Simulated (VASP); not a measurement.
Fe, 2 atoms in the cell. The typed cell holds 2 atoms: a = 2.444 Å, b = 2.552 Å, c = 2.552 Å, α = 92.77°, β = 92.29°, γ = 87.95°. 

* Program: VASP 6.6.1
* Task: single point
* Functional: PBE
* Potentials or basis: VASP PAW PBE potentials, release 64 (Fe)
* Cutoff: 600 eV
* k mesh: 3 × 3 × 3
* Occupations: fermi-dirac, width 0.15 eV
* Spin: collinear spin, ferromagnetic start
* Starting moments: [4.0, 4.0] μB
* Dipole correction: no
* Further INCAR settings: ALGO = Normal; EDIFF = 1e-06; NBANDS = 19

Potentials or basis: VASP PAW PBE potentials, release 64 (Fe).

Command:

```bash
$ cat potpaw_PBE.64/Fe/POTCAR > POTCAR
$ mpirun -np 1 vasp_std > vasp.out
```

Hardware: 1 thread of Intel(R) Xeon(R) Platinum 8375C CPU @ 2.90GHz (Ice Lake), on a shared host.

Question: Estimate the wall time of this run.

Answer: It took 9 s on 1 thread of Intel(R) Xeon(R) Platinum 8375C CPU @ 2.90GHz (Ice Lake), on a shared host, peak memory 0.13 GiB. Counts: scf iterations 13, k points 14.
